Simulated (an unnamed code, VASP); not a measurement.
# One calculation of MnSnF6, two programs

```
CELL_PARAMETERS angstrom
2.70500 1.56173 4.71200
-2.70500 1.56173 4.71200
0.00000 -3.12346 4.71200
ATOMIC_POSITIONS crystal
Mn 0.50000 0.50000 0.50000
Sn 0.00000 0.00000 0.00000
F 0.42100 0.80900 0.01900
F 0.01900 0.42100 0.80900
F 0.80900 0.01900 0.42100
F 0.57900 0.19100 0.98100
F 0.98100 0.57900 0.19100
F 0.19100 0.98100 0.57900
```

Alike in both runs: task single point; functional LDA; k mesh 4 × 4 × 4; occupations gaussian, width 0.05 eV; collinear spin; Hubbard terms Mn d U = 2.0 eV.

|  | VASP | unnamed code |
| --- | --- | --- |
| version | VASP 6.6.1 | unnamed code |
| potentials or method | VASP PAW LDA potentials, release 64 (Mn_pv, Sn_d, F), cutoff 520 eV | scalar-relativistic, plane waves, PAW |
| valence electrons in the cell | 69 | 71 |

|  | VASP | unnamed code | unnamed code less VASP |
| --- | --- | --- | --- |
| gap on the k mesh at the Fermi level (eV) | 2.82 | 2.87 | +0.047 |
| least direct gap on the mesh (eV) | 2.88 | 2.94 | +0.063 |
| pressure (GPa) | -14.9 | -15.1 | -0.22 |
| traceless stress, the component that is largest in VASP (GPa) | 3.77 | 3.75 | -0.014 |
| rms of the force components (eV/Å) | 0.688 | 0.716 | +0.0280 |
| net moment per atom (μB) | 0.62 | 0.62 | 0.000 |
| size of the moment on the site where the two differ most (μB) | 4.66 | 4.52 | -0.147 |

LDA's correlation is that of Perdew and Zunger in VASP and of Perdew and Wang (1992) in the unnamed code. Site moments also hang on the region over which each program counts them. The programs project onto different local orbitals, so the same U acts differently, and such runs can settle in different states. Atom by atom the forces differ by 0.058 eV/Å (rms over components). VASP's potentials hold 69 valence electrons a cell and the unnamed code's 71, so a difference there can come from the potentials and not from the codes.

Cost of the runs:

|  | VASP | unnamed code |
| --- | --- | --- |
| wall time | not given | 3 s |
| run on | 1 core | 4 threads |
| processor | Intel Xeon 6975P-C (Granite Rapids) | Intel Xeon 6975P-C (Granite Rapids) |
| launch command | `mpirun -np 1 vasp_std > vasp.out` | `dft run input.yaml --threads 4 --pin off --max-ram 6144MiB --backend cpu --events-out ev --progress --plain --runs-dir out` |

Each run was timed once on a host shared with other jobs, which can slow it. A run may also have computed things that aren't shown. The unnamed code was a development build. These times show the scale of the cost.
